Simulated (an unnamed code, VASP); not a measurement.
**Two plane-wave programs on Ti2W3**

```
Ti W
1.0
     2.24951    1.29875    4.59923
    -2.24951    1.29875    4.59923
     0.00000   -2.59751    4.59923
Ti W
2 3
Direct
  0.79690 0.79690 0.79690
  0.20310 0.20310 0.20310
  0.40295 0.40295 0.40295
  0.59705 0.59705 0.59705
  0.00000 0.00000 0.00000
```

Alike in both runs: task single point; functional PBE; k mesh 6 × 6 × 6; occupations gaussian, width 0.1 eV; collinear spin.

|  | VASP | unnamed code |
| --- | --- | --- |
| version | VASP 6.6.1 | unnamed code |
| potentials or method | VASP PAW PBE potentials, release 64 (Ti_sv, W_sv) | scalar-relativistic, plane waves, PAW |
| plane-wave cutoff (eV) | 520 | 420 |
| valence electrons in the cell | 66 | 66 |

```tsv
	VASP	unnamed code	unnamed code less VASP
gap on the k mesh at the Fermi level (eV)	none	none	-
pressure (GPa)	0.1	0.0	-0.13
traceless stress, the component that is largest in VASP (GPa)	-0.32	-0.33	-0.009
rms of the force components (eV/Å)	0.013	0.009	-0.0040
net moment per atom (μB)	0.00	0.00	0.000
```

Atom by atom the forces differ by 0.005 eV/Å (rms over components). A gap of «none» marks a metal or a gap that the smearing closes. The functional is the same, so the differences come from potentials, cutoffs and numerics. The unnamed code's warnings: seeded moment not kept.

Neither program's run includes spin-orbit coupling.

Run times:

- unnamed code: 28 s of wall time on 1 thread of an Intel Xeon Platinum 8375C (Ice Lake), started by `dft run input.yaml --threads 1 --pin off --max-ram 3072MiB --backend cpu --events-out ev --progress --plain --runs-dir out`.

Each time is that of a single run on a shared host, so it is rough. A time includes anything else that the run computed. The unnamed code was a development build. These times show the scale of the cost.
